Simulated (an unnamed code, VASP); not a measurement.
## Two plane-wave programs on CdTe

```
Cd Te
1.0
     0.00000    3.30943    3.30943
     3.30943    0.00000    3.30943
     3.30943    3.30943    0.00000
Cd Te
1 1
Direct
  0.00000 0.00000 0.00000
  0.25000 0.25000 0.25000
```

Alike in both runs: functional PBE; k mesh 10 × 10 × 10; occupations gaussian, width 0.02 eV; no spin polarisation.

The unnamed code relaxed the structure, and its values are those at the end. VASP's run is a single point on that final structure, the one shown.

```csv
,VASP,unnamed code
version,VASP 6.6.1,unnamed code
potentials or method,"VASP PAW PBE potentials, release 64 (Cd, Te)","scalar-relativistic, plane waves, PAW"
plane-wave cutoff (eV),500,420
valence electrons in the cell,18,36
```

VASP gave:

```
gap on the k mesh at the Fermi level (eV) : 0.58
least direct gap on the mesh (eV)         : 0.58
pressure (GPa)                            : 0.1
```

What did the unnamed code give for the same quantities?

gap on the k mesh at the Fermi level (eV): 0.58; least direct gap on the mesh (eV): 0.58; pressure (GPa): 0.0.

VASP's potentials hold 18 valence electrons a cell and the unnamed code's 36, so a difference there can come from the potentials and not from the codes.

Spin-orbit coupling is off throughout.

Run times:

|  | unnamed code | VASP |
| --- | --- | --- |
| wall time | 7.4 s | not given |
| run on | 2 threads | 1 core |
| processor | Intel Xeon Platinum 8375C (Ice Lake) | Intel Xeon 8259CL |
| launch command | `dft run input.yaml --threads 2 --pin off --max-ram 5120MiB --backend cpu --events-out ev --progress --plain --runs-dir out` | `mpirun -np 1 vasp_std > vasp.out` |

Each time is that of a single run on a shared host, so it is rough. The unnamed code's time covers its whole relaxation, of 2 steps. The unnamed code was a development build. These times show the scale of the cost.
